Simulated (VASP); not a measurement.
Here is a VASP 6.6.1 calculation.

The input INCAR:

```
SYSTEM = AlN
PREC = Accurate ; ENCUT = 600
EDIFF = 1E-6 ; ISMEAR = 0
SIGMA = 0.01 ; LREAL = .False.
LASPH = .True. ; NELM = 120
ALGO = Normal ; ISIF = 2
LWAVE = .False. ; LCHARG = .False.
GGA = PE ; NBANDS = 16
GGA_COMPAT = .False.
```

File KPOINTS:

```
regular mesh
0
Gamma
  12 12 4
  0 0 0
```

File POSCAR:

```
AlN
1.0
    3.0921067530      0.0000000000      0.0000000000
   -1.5460533765      2.6778429179      0.0000000000
    0.0000000000      0.0000000000      4.9475694625
Al N
2 2
Direct
    0.3333333333      0.6666666667      0.0000000000
    0.6666666667      0.3333333333      0.5000000000
    0.3333333333      0.6666666667      0.3800000000
    0.6666666667      0.3333333333      0.8800000000
```

Potentials or basis: VASP PAW PBE potentials, release 64 (Al, N).

Launch:

```console
$ cat potpaw_PBE.64/Al/POTCAR potpaw_PBE.64/N/POTCAR > POTCAR
$ mpirun -np 1 vasp_std > vasp.out
```

Q: Estimate the largest force.

A: 0.145 eV/Å.

Q: Estimate the band gap on the k mesh.

A: 4.40 eV.

Forces on the atoms (eV/Å):
```
Al   0.000  0.000 -0.145
Al   0.000  0.000 -0.145
N    0.000  0.000  0.145
N    0.000  0.000  0.145
```

 PBE gaps usually lie below the measured ones, often by a third to a half.

The PBE single point behind this (4 atoms in its input) took 59 s on one MPI rank of Intel Xeon 8481C. The host was shared with other jobs.
